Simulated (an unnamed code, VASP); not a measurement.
# Cs in VASP and in the unnamed code

Contents of INCAR:

```
PREC = Accurate
ENCUT = 520
EDIFF = 1E-7
ISMEAR = 0
SIGMA = 0.1
LREAL = F
LASPH = T
NELM = 80
ALGO = Fast
ISIF = 2
LWAVE = F
LCHARG = T
GGA = PS
LELF = T
LVHAR = T
NBANDS = 26
```

The input KPOINTS:

```
Automatic mesh
0
Gamma
  12 12 4
```

File POSCAR:

```
Cs
1.0
    5.3666386631      0.0000000000      0.0000000000
   -2.6833193315      4.6476454151      0.0000000000
    0.0000000000      0.0000000000     18.0723985482
Cs
4
Direct
    0.0000000000      0.0000000000      0.0000000000
    0.3333333333      0.6666666667      0.2500000000
    0.0000000000      0.0000000000      0.5000000000
    0.6666666667      0.3333333333      0.7500000000
```

Input for the unnamed code:

```yaml
crystal:
  lattice:
    - [5.3666386631, 0.0, 0.0]
    - [-2.6833193315, 4.6476454151, 0.0]
    - [0.0, 0.0, 18.0723985482]
  atoms:
    - { symbol: Cs, position: [0.0, 0.0, 0.0] }
    - { symbol: Cs, position: [0.3333333333, 0.6666666667, 0.25] }
    - { symbol: Cs, position: [0.0, 0.0, 0.5] }
    - { symbol: Cs, position: [0.6666666667, 0.3333333333, 0.75] }
basis:
  ecutwfc: 420
kpoints:
  mp_grid: { grid: [12, 12, 4] }
hamiltonian:
  xc: pbesol
scf:
  occupations: { method: gaussian, width: 0.1 }
output:
  forces: true
  stress: true
  eigenvalues: true
```

Change from the starting cell: strain along c alone, the other axes held, atoms relaxed: +3.0 %.

Alike in both runs: task single point; functional PBEsol; k mesh 12 × 12 × 4; occupations gaussian, width 0.1 eV; no spin polarisation.

```csv
,VASP,unnamed code
version,VASP 6.6.1,unnamed code
potentials or method,"VASP PAW PBE potentials, release 64 (Cs_sv)","scalar-relativistic, plane waves, PAW"
plane-wave cutoff (eV),520,420
valence electrons in the cell,36,36
```

```tsv
	VASP	unnamed code	unnamed code less VASP
gap on the k mesh at the Fermi level (eV)	none	none	-
pressure (GPa)	-0.1	-0.1	+0.01
traceless stress, the component that is largest in VASP (GPa)	-0.07	-0.07	0.000
```

VASP's potentials were made for PBE, not for PBEsol. A gap of «none» marks a metal or a gap that the smearing closes.

Spin-orbit coupling is off throughout.

Run times:

|  | VASP | unnamed code |
| --- | --- | --- |
| wall time | not given | 34 s |
| run on | 1 core | 1 thread |
| processor | AMD EPYC 9755 | Arm Neoverse V1 |
| launch command | `mpirun -np 1 vasp_std > vasp.out` | `dft run input.yaml --threads 1 --pin off --max-ram 2560MiB --backend cpu --events-out ev --progress --plain --runs-dir out` |

Each time is that of a single run on a host shared with other jobs, which can slow it. A run may also have computed things that aren't shown. The unnamed code was a development build. These times show the scale of the cost.
